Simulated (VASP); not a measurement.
# SiSb2 (Fm-3m) in VASP: single point with r2SCAN

Aim: the single point of SiSb2 with r2SCAN.

Program: VASP 6.6.1. These are calculated values, not measurements. Logs are shortened: lines on timing, memory, paths and dates and some standing lists are left out, and cuts for length are marked.

## 1. The cell of the first run

It takes space group Fm-3m (No. 225, cubic). The conventional cell has a = 6.612 Å, b = 6.612 Å, c = 6.612 Å, α = 90.00°, β = 90.00°, γ = 90.00°. Si (site symmetry m-3m) has 8 Sb at 2.86 Å within 3.8 Å. Within 3.8 Å of Sb (site symmetry -43m) lie 4 Si at 2.86 Å and 6 Sb at 3.31 Å.

## 2. Single point, r2SCAN

Input file POSCAR:

```
SiSb2
1.0
    0.0000000000      3.3060840000      3.3060840000
    3.3060840000      0.0000000000      3.3060840000
    3.3060840000      3.3060840000      0.0000000000
Si Sb
1 2
Direct
    0.0000000000      0.0000000000      0.0000000000
    0.2500000000      0.2500000000      0.2500000000
    0.7500000000      0.7500000000      0.7500000000
```

Input file INCAR.step1:

```
SYSTEM = SiSb2
PREC     = Accurate       ! precision mode
ENCUT    = 550            ! plane-wave cutoff, eV
ISMEAR   = -1             ! smearing method
SIGMA    = 0.1            ! smearing width, eV
LREAL    = .False.        ! projectors in reciprocal space
LASPH    = .True.         ! aspherical terms in the spheres
NELM     = 120            ! most SCF steps
NBANDS   = 14             ! bands
GGA      = PE             ! functional
ALGO     = Normal         ! electronic algorithm
EDIFF    = 1E-5           ! SCF threshold, eV
LWAVE    = .True.         ! write WAVECAR
LCHARG   = .False.        ! write CHGCAR
GGA_COMPAT= .False.
```

Input file INCAR.step2:

```
SYSTEM = SiSb2
PREC     = Accurate       ! precision mode
ENCUT    = 550            ! plane-wave cutoff, eV
EDIFF    = 1E-6           ! SCF threshold, eV
ISMEAR   = -1             ! smearing method
SIGMA    = 0.1            ! smearing width, eV
LREAL    = .False.        ! projectors in reciprocal space
LASPH    = .True.         ! aspherical terms in the spheres
NELM     = 120            ! most SCF steps
ALGO     = Normal         ! electronic algorithm
ISIF     = 2              ! what is computed and relaxed
LWAVE    = .False.        ! write WAVECAR
LCHARG   = .False.        ! write CHGCAR
METAGGA  = R2SCAN         ! meta-GGA
LMIXTAU  = .True.       
NBANDS   = 14             ! bands
ISTART   = 1            
GGA_COMPAT= .False.
```

Input file KPOINTS:

```
regular mesh
0
Gamma
  9 9 9
  0 0 0
```

Potentials or basis: VASP PAW PBE potentials, release 64 (Si, Sb).

Command:

```sh
$ cat potpaw_PBE.64/Si/POTCAR potpaw_PBE.64/Sb/POTCAR > POTCAR
$ cp INCAR.step1 INCAR
$ mpirun -np 1 vasp_std > vasp.out
$ cp INCAR.step2 INCAR
$ mpirun -np 1 vasp_std > vasp.out
```

OUTCAR:

```text
SYSTEM = SiSb2
   PREC = Accurate
   ENCUT = 550
   EDIFF = 1E-6
   ISMEAR = -1
   LREAL = .False.
   LASPH = .True.
   NELM = 120
   ISIF = 2
   METAGGA = R2SCAN
   ISTART = 1

 ion  position               nearest neighbor table
   1  0.000  0.000  0.000-   3 2.86   3 2.86   3 2.86   2 2.86   2 2.86   2 2.86   3 2.86   2 2.86

   2  0.250  0.250  0.250-   1 2.86   1 2.86   1 2.86   1 2.86   3 3.31   3 3.31   3 3.31   3 3.31
                             3 3.31   3 3.31
   3  0.750  0.750  0.750-   1 2.86   1 2.86   1 2.86   1 2.86   2 3.31   2 3.31   2 3.31   2 3.31
                             2 3.31   2 3.31

  LATTYP: Found a face centered cubic cell.
 ALAT       =     6.6121680000

  Lattice vectors:

 A1 = (   0.0000000000,   3.3060840000,   3.3060840000)
 A2 = (   3.3060840000,   0.0000000000,   3.3060840000)
 A3 = (   3.3060840000,   3.3060840000,   0.0000000000)

Analysis of symmetry for initial positions (statically):
=====================================================================
 Subroutine PRICEL returns:
 Original cell was already a primitive cell.

 Routine SETGRP: Setting up the symmetry group for a
 face centered cubic supercell.

 Subroutine GETGRP returns: Found 48 space group operations
 (whereof 48 operations were pure point group operations)
 out of a pool of 48 trial point group operations.

The static configuration has the point symmetry O_h .

Analysis of symmetry for dynamics (positions and initial velocities):
=====================================================================
 Subroutine PRICEL returns:
 Original cell was already a primitive cell.

 Routine SETGRP: Setting up the symmetry group for a
 face centered cubic supercell.

 Subroutine GETGRP returns: Found 48 space group operations
 (whereof 48 operations were pure point group operations)
 out of a pool of 48 trial point group operations.

The dynamic configuration has the point symmetry O_h .

 Subroutine INISYM returns: Found 48 space group operations
 (whereof 48 operations are pure point group operations),
 and found     1 'primitive' translations

----------------------------------------------------------------------------------------

                                     Primitive cell

  volume of cell :      72.2723

  direct lattice vectors                    reciprocal lattice vectors
     0.000000000  3.306084000  3.306084000    -0.151236327  0.151236327  0.151236327
     3.306084000  0.000000000  3.306084000     0.151236327 -0.151236327  0.151236327
     3.306084000  3.306084000  0.000000000     0.151236327  0.151236327 -0.151236327

  length of vectors
     4.675508831  4.675508831  4.675508831     0.261949002  0.261949002  0.261949002

  position of ions in fractional coordinates (direct lattice)
     0.000000000  0.000000000  0.000000000
     0.250000000  0.250000000  0.250000000
     0.750000000  0.750000000  0.750000000

  ion indices of the primitive-cell ions
   primitive index   ion index
                 1           1
                 2           2
                 3           3

----------------------------------------------------------------------------------------

 KPOINTS: regular mesh

Automatic generation of k-mesh.
 Grid dimensions read from file:
 generate k-points for:    9    9    9

 Generating k-lattice:

  Cartesian coordinates                     Fractional coordinates (reciprocal lattice)
    -0.016804036  0.016804036  0.016804036     0.111111111  0.000000000  0.000000000
     0.016804036 -0.016804036  0.016804036     0.000000000  0.111111111  0.000000000
     0.016804036  0.016804036 -0.016804036     0.000000000  0.000000000  0.111111111

  Length of vectors
     0.029105445  0.029105445  0.029105445

  Shift w.r.t. Gamma in fractional coordinates (k-lattice)
     0.000000000  0.000000000  0.000000000

 Subroutine IBZKPT returns following result:
 ===========================================

 Found     35 irreducible k-points:

 Following reciprocal coordinates:
            Coordinates               Weight
  0.000000  0.000000  0.000000      1.000000
  0.111111  0.000000  0.000000      8.000000
  0.222222  0.000000  0.000000      8.000000
  0.333333  0.000000  0.000000      8.000000
  0.444444  0.000000  0.000000      8.000000
  0.111111  0.111111  0.000000      6.000000
[... 16 lines left out ...]
 -0.333333  0.333333  0.000000     12.000000
  0.444444  0.444444  0.000000      6.000000
 [... further k-points ...]
   k-points           NKPTS =     35   k-points in BZ     NKDIM =     35   number of bands    NBANDS=     14
   number of dos      NEDOS =    301   number of ions     NIONS =      3
   total plane-waves  NPLWV =  46656
   dimension x,y,z NGX =    36 NGY =   36 NGZ =   36
   dimension x,y,z NGXF=    72 NGYF=   72 NGZF=   72
   ions per type =               1   2
   NGX,Y,Z   is equivalent  to a cutoff of  12.80, 12.80, 12.80 a.u.
   NGXF,Y,Z  is equivalent  to a cutoff of  25.60, 25.60, 25.60 a.u.
 SYSTEM =  SiSb2
   PREC   = accura    normal or accurate (medium, high low for compatibility)
   ISTART =      1    job   : 0-new  1-cont  2-samecut
   ICHARG =      0    charge: 1-file 2-atom 10-const
   ISPIN  =      1    spin polarized calculation?
   LNONCOLLINEAR =      F non collinear calculations
   LSORBIT =      F    spin-orbit coupling
   LASPH  =      T    aspherical Exc in radial PAW
   ENCUT  =  550.0 eV  40.42 Ry    6.36 a.u.   8.94  8.94  8.94*2*pi/ulx,y,z
   NELM   =    120;   NELMIN=  2; NELMDL=  0     # of ELM steps
   EDIFF  = 0.1E-05   stopping-criterion for ELM
   LREAL  =      F    real-space projection
   EDIFFG = 0.1E-04   stopping-criterion for IOM
   NSW    =      0    number of steps for IOM
   IBRION =     -1    ionic relax: 0-MD 1-quasi-New 2-CG
   NFREE  =      0    steps in history (QN), initial steepest desc. (CG)
   ISIF   =      2    stress and relaxation
   ISYM   =      2    0-nonsym 1-usesym 2-fastsym
   POTIM  = 0.5000    time-step for ionic-motion
   TEBEG  =    0.0;   TEEND  =   0.0 temperature during run
   PSTRESS=    0.0 pullay stress
   NELECT =      14.0000    total number of electrons
   NUPDOWN=      -1.0000    fix difference up-down
   EMIN   =  10.00;   EMAX   =-10.00  energy-range for DOS
   EFERMI =   0.00;   METHOD = LEGACY
   ISMEAR =    -1;   SIGMA  =   0.10  broadening in eV -4-tet -1-fermi 0-gaus
   EFERMI_NEDOS =   21; number of points for ismear=-14 and -15
   IALGO  =     38    algorithm
   IMIX   =      4    mixing-type and parameters
     AMIX     =   0.40;   BMIX     =  1.00
     AMIX_MAG =   1.60;   BMIX_MAG =  1.00
  volume/ion in A,a.u.               =      24.09       162.57
  Fermi-wavevector in a.u.,A,eV,Ry     =   0.947241  1.790025 12.208028  0.897265
  Thomas-Fermi vector in A             =   2.075315
   LORBIT       =      0    0 simple, 1 ext, 2 COOP (PROOUT), +10 PAW based schemes
   METAGGA = R2SCAN    functional components
   LHFCALC =     F    Hartree Fock is set to
   AEXX    =    0.0000 exact exchange contribution
   IVDW    =     0    specifies the selected vdW correction
   LEPSILON=     F    determine dielectric tensor
   LRPA    =     F    only Hartree local field effects (RPA)
 non-spin polarized calculation
  energy-cutoff  :      550.00
  volume of cell :       72.27
 maximum number of plane-waves:      2144
   NGX = 17   NGY = 17   NGZ = 17

 number of electron      14.0000000 magnetization

 Free energy of the ion-electron system (eV)
  ---------------------------------------------------
  ext. energy  EPLUGINS =         0.00000000
  ---------------------------------------------------
  free energy    TOTEN  =       -58.38420610 eV

  energy without entropy =      -58.32338218  energy(sigma->0) =      -58.35379414

 E-fermi :   8.2343     XC(G=0): -10.5970

 val. band max:        8.2236307683   @ k =  -0.4444   0.1111   0.0000
 cond. band min:       8.2364884461   @ k =  -0.2222   0.1111   0.0000
 fundamental gap:      0.0128576779
 Fermi energy:         8.2342752848

 k-point     1 :       0.0000    0.0000    0.0000
  band No.  band energies     occupation
      1      -5.7919      2.00000
      2       1.8502      2.00000
      3       5.1361      2.00000
      4       5.1631      2.00000
      5       5.1631      2.00000
      6       5.1631      2.00000
      7       6.2094      2.00000
      8       6.2094      2.00000
      9       6.2094      2.00000
     10      10.9016      0.00000
     11      10.9016      0.00000
     12      10.9017      0.00000
     13      12.6951      0.00000
     14      12.6951      0.00000

 k-point     2 :       0.1111    0.0000    0.0000
  band No.  band energies     occupation
      1      -5.6637      2.00000
      2       1.3527      2.00000
      3       4.0424      2.00000
      4       4.9686      2.00000
      5       4.9687      2.00000
      6       5.4809      2.00000
      7       6.4015      2.00000
      8       6.4015      2.00000
      9       7.7101      1.98948
     10      10.5369      0.00000
     11      10.5369      0.00000
     12      10.7799      0.00000
     13      13.5259      0.00000
     14      13.5259      0.00000

 k-point     3 :       0.2222    0.0000    0.0000
  band No.  band energies     occupation
      1      -5.2814      2.00000
      2       0.1580      2.00000
      3       3.1146      2.00000
      4       4.6748      2.00000
      5       4.6748      2.00000
      6       6.1520      2.00000
      7       6.5605      2.00000
      8       6.5605      2.00000
      9       9.3668      0.00002
     10      10.4402      0.00000
     11      10.4402      0.00000
     12      11.1697      0.00000
     13      15.1025      0.00000
     14      15.1025      0.00000
[... 324 lines left out ...]
 k-point    23 :      -0.3333    0.3333    0.0000
  band No.  band energies     occupation
      1      -2.8747      2.00000
      2      -2.2809      2.00000
      3      -0.4660      2.00000
      4       3.2415      2.00000
      5       3.6889      2.00000
      6       7.6616      1.99351
      7       8.5008      0.13010
      8       8.6207      0.04110
      9      10.7953      0.00000
     10      11.1703      0.00000
     11      11.6822      0.00000
     12      14.6148      0.00000
     13      15.0693      0.00000
     14      17.4804      0.00000

 k-point    24 :       0.4444    0.4444    0.0000
  band No.  band energies     occupation
      1      -3.3002      2.00000
      2      -1.0951      2.00000
      3      -0.5360      2.00000
      4       2.5207      2.00000
      5       2.5207      2.00000
      6       6.0228      2.00000
      7      10.6243      0.00000
      8      10.6243      0.00000
      9      11.5508      0.00000
     10      12.6588      0.00000
     11      13.1689      0.00000
     12      13.1689      0.00000
     13      15.1355      0.00000
     14      15.2816      0.00000

 [... further k-points ...]
[... 5 lines left out ...]
  --------------------------------------------------------------------------------------
  -------------------------------------------------------------------------------------
  Total        2.1894057      2.1894057      2.1894057     -0.0000000     -0.0000000      0.0000000
  in kB       48.5361339     48.5361339     48.5361339     -0.0000000     -0.0000000      0.0000000
  external PRESSURE =      48.5361339 kB  Pullay stress =       0.0000000 kB

 VOLUME and BASIS-vectors are now :
 -----------------------------------------------------------------------------
  energy-cutoff  :      550.00
  volume of cell :       72.27
      direct lattice vectors                 reciprocal lattice vectors
     0.000000000  3.306084000  3.306084000    -0.151236327  0.151236327  0.151236327
     3.306084000  0.000000000  3.306084000     0.151236327 -0.151236327  0.151236327
     3.306084000  3.306084000  0.000000000     0.151236327  0.151236327 -0.151236327

 POSITION                                       TOTAL-FORCE (eV/Angst)
 -----------------------------------------------------------------------------------
      0.00000      0.00000      0.00000         0.000000     -0.000000      0.000000
      1.65304      1.65304      1.65304         0.000000      0.000000      0.000000
      4.95913      4.95913      4.95913        -0.000000     -0.000000     -0.000000
 -----------------------------------------------------------------------------------
    total drift:                                0.000000      0.000000      0.000000

  FREE ENERGIE OF THE ION-ELECTRON SYSTEM (eV)
  ---------------------------------------------------
  free  energy   TOTEN  =       -58.3842060956 eV

  energy  without entropy=      -58.3233821782  energy(sigma->0) =      -58.35379414
```

Run time: 71 s. Hardware: 1 thread of Intel Xeon 8481C, shared host; peak memory 0.23 GiB.

What came out:

```
Free energy            : -58.3842 eV
Pressure               : 4.9 GPa
Band gap on the k mesh : zero (bands 7 and 8 overlap by 4.41 eV)
```

Levels at points of the mesh, in eV from the Fermi level:
| k point | band 5 | band 6 | band 7 | band 8 | band 9 | band 10 |
| --- | --- | --- | --- | --- | --- | --- |
| (0.00, 0.00, 0.00) | -3.07 | -3.07 | -2.02 | -2.02 | -2.02 | 2.67 |

Caveat: the cell stands under pressure; the PAW data sets were made with another functional, which shifts forces and pressure a little; spin-orbit coupling is left out, which moves the levels of the heavy elements.
